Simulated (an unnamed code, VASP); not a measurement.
# Re in VASP and in the unnamed code

File INCAR:

```
SYSTEM = Re
PREC     = Accurate       ! precision mode
ENCUT    = 600            ! plane-wave cutoff, eV
EDIFF    = 1E-6           ! SCF threshold, eV
ISMEAR   = 1              ! smearing method
SIGMA    = 1.0            ! smearing width, eV
LREAL    = .False.        ! projectors in reciprocal space
LASPH    = .True.         ! aspherical terms in the spheres
NELM     = 120            ! most SCF steps
ALGO     = Normal         ! electronic algorithm
ISIF     = 2              ! what is computed and relaxed
LWAVE    = .False.        ! write WAVECAR
LCHARG   = .False.        ! write CHGCAR
GGA      = CA             ! functional
NBANDS   = 14             ! bands
GGA_COMPAT= .False.
```

The input KPOINTS:

```
Automatic mesh
0
Gamma
  13 13 7
  0 0 0
```

POSCAR

```
Re
1.0
    2.7391880258      0.0000000000      0.0000000000
   -1.3695940129      2.3722064161      0.0000000000
    0.0000000000      0.0000000000      4.4118668232
Re
2
Direct
    0.3333333333      0.6666666667      0.2500000000
    0.6666666667      0.3333333333      0.7500000000
```

Input for the unnamed code:

```yaml
crystal:
  lattice:
    - [2.7391880258, 0.0, 0.0]
    - [-1.3695940129, 2.3722064161, 0.0]
    - [0.0, 0.0, 4.4118668232]
  atoms:
    - { symbol: Re, position: [0.3333333333, 0.6666666667, 0.25] }
    - { symbol: Re, position: [0.6666666667, 0.3333333333, 0.75] }
hamiltonian:
  xc: lda
  pseudopotentials:
    kind: paw
    paw:
      Re: "pseudopotentials/Re.paw"
basis:
  ecutwfc: 420
  fft_grid_basis: typed
kpoints:
  mp_grid: { grid: [13, 13, 7], shift: [0, 0, 0] }
magnetization:
  spin_polarized: false
scf:
  occupations: { method: methfessel_paxton, width: 1.0 }
  lower_state_search: "off"
output:
  stress: true
```

Alike in both runs: task single point; functional LDA; k mesh 13 × 13 × 7; occupations methfessel-paxton of order 1, width 1 eV; no spin polarisation.

```csv
,VASP,unnamed code
version,VASP 6.6.1,unnamed code
potentials or method,"VASP PAW LDA potentials, release 64 (Re), cutoff 600 eV","plane waves (420 eV) with PAW, scalar-relativistic"
valence electrons in the cell,14,30
```

```csv
,VASP,unnamed code,unnamed code less VASP
pressure (GPa),1.4,-0.2,-1.67
"traceless stress, the component that is largest in VASP (GPa)",-0.84,-0.74,+0.106
```

LDA's correlation is that of Perdew and Zunger in VASP and of Perdew and Wang (1992) in the unnamed code. VASP's potentials hold 14 valence electrons a cell and the unnamed code's 30, so a difference there can come from the potentials and not from the codes.

Neither program's run includes spin-orbit coupling.

Time and hardware:

- unnamed code: 0.69 s of wall time on 2 threads of an Intel Xeon 6975P-C (Granite Rapids), started by `dft run input.yaml --threads 2 --pin off --max-ram 5120MiB --backend cpu --events-out ev --progress --plain --runs-dir out`.

Each time is that of a single run on a host shared with other jobs, which can slow it. A run may also have computed things that aren't shown. The unnamed code was a development build.
